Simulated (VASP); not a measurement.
Here is a VASP 6.6.1 calculation.

Contents of INCAR:

```
ALGO = Normal ; EDIFF = 1E-8
ENCUT = 600 ; GGA = PE
IBRION = 6 ; ISIF = 3
ISMEAR = 0 ; LASPH = True
LCHARG = False ; LREAL = False
LWAVE = False ; NBANDS = 16
NELM = 80 ; NFREE = 2
NSW = 1 ; POTIM = 0.015
PREC = Accurate ; SIGMA = 0.01
```

Contents of KPOINTS:

```
k-points
0
Gamma
  5 5 5
```

File POSCAR:

```
CdTe
1.0
    0.0000000000      3.2050000000      3.2050000000
    3.2050000000      0.0000000000      3.2050000000
    3.2050000000      3.2050000000      0.0000000000
Te Cd
1 1
Direct
    0.7500000000      0.7500000000      0.7500000000
    0.0000000000      0.0000000000      0.0000000000
```

Potentials or basis: VASP PAW PBE potentials, release 64 (Te, Cd).

Command:

```bash
$ cat potpaw_PBE.64/Te/POTCAR potpaw_PBE.64/Cd/POTCAR > POTCAR
$ mpirun -np 1 vasp_std > vasp.out
```

Task: Predict the elastic constants C11, C12, C44.

Result: 64, 51, 17 GPa.

Task: Estimate the Voigt bulk modulus.

Result: 55 GPa.

Task: Estimate the highest phonon frequency at Γ, LO-TO splitting left out.

Result: 155 cm⁻¹.

Elastic tensor in Voigt notation (GPa, in the Cartesian axes of the cell as first typed):
```
64 51 51  0  0  0
51 64 51  0  0  0
51 51 64  0  0  0
 0  0  0 17  0  0
 0  0  0  0 17  0
 0  0  0  0  0 17
```

Pressure term: the cell is under a pressure of 4.4 GPa, the mean of the first three numbers on OUTCAR's first "in kB" line. By the convention of its IBRION = 6 tables, VASP leaves the pressure out of the nine constants of the upper-left block (C11, C12, …, C33). The slopes of stress against strain, which give the moduli and decide stability, include it. So 4.4 GPa was added to those nine, and the others, such as C44, are unchanged. That makes C11 64 GPa in place of 59, and the Voigt bulk modulus 55 GPa in place of 51.

Caveat: the cell is under stress, which shifts elastic constants.

Run time: the PBE elastic-constant run behind this (2 atoms in its input) took 3 min of wall time on one MPI rank of Intel Xeon 6975P-C (Granite Rapids). The host was shared, so the time is rough.
